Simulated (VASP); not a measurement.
Write the native input for VASP 6.6.1 that does the following.

- Task: relaxation of cell and atoms
- Functional: PBEsol
- Potentials or basis: VASP PAW PBE potentials, release 64 (Cd)
- Cutoff: 500 eV
- k mesh: 18 × 18 × 8
- Occupations: fermi-dirac, width 0.1 eV
- Spin: no spin polarisation
- Target pressure: 1 GPa
- Dipole correction: no
- Further INCAR settings: ALGO = Normal; EDIFF = 1e-07; IBRION = 2; EDIFFG = -0.002; NSW = 100; ISIF = 3

The structure of Cd lies in POSCAR:

```
Cd
1.0
    2.9565523182      0.0000000000      0.0000000000
   -1.4782761591      2.5604494152      0.0000000000
    0.0000000000      0.0000000000      5.5486789832
Cd
2
Direct
    0.3333333333      0.6666666667      0.2500000000
    0.6666666667      0.3333333333      0.7500000000
```

One way to write it, as run:

INCAR

```
SYSTEM = Cd
PREC     = Accurate       ! precision mode
ENCUT    = 500            ! plane-wave cutoff, eV
EDIFF    = 1E-7           ! SCF threshold, eV
ISMEAR   = -1             ! smearing method
SIGMA    = 0.1            ! smearing width, eV
LREAL    = .FALSE.        ! projectors in reciprocal space
LASPH    = .TRUE.         ! aspherical terms in the spheres
NELM     = 120            ! most SCF steps
ALGO     = Normal         ! electronic algorithm
ISIF     = 3              ! what is computed and relaxed
LWAVE    = .FALSE.        ! write WAVECAR
LCHARG   = .FALSE.        ! write CHGCAR
GGA      = PS             ! functional
IBRION   = 2              ! ionic algorithm
NSW      = 100            ! ionic steps
EDIFFG   = -0.002         ! ionic threshold
PSTRESS  = 10.0         
GGA_COMPAT= .FALSE.      
NELMIN   = 4
```

KPOINTS

```
regular mesh
0
G
  18 18 8
  0 0 0
```

Potentials or basis: VASP PAW PBE potentials, release 64 (Cd).

Command:

```console
$ cat potpaw_PBE.64/Cd/POTCAR > POTCAR
$ mpirun -np 1 vasp_std > vasp.out
```

Results of the run:

```yaml
Relaxed_volume: 20.72 Å³/atom
Relaxed_cell: a = 2.961 Å, b = 2.961 Å, c = 5.458 Å, α = 90.00°, β = 90.00°, γ = 120.00°
Space_group_after_relaxing_to_0.1_Å: P6_3/mmc (No. 194)
Energy_change_on_relaxing_the_run_minimises_the_enthalpy: +1.0 meV/atom
Ionic_steps: 12
Pressure_after_relaxing: 1.0 GPa
Band_gap_on_the_k_mesh: zero (bands 12 and 13 overlap by 4.16 eV)
```

Caveat: the cell is relaxed towards a set pressure, so the run minimises the enthalpy, not the energy; the PAW data sets were made with another functional, which shifts forces and pressure a little.

Wall time 12 min on 1 thread of Oxide Virtual Turin-like Processor, with other jobs on the host, peak memory 0.21 GiB.
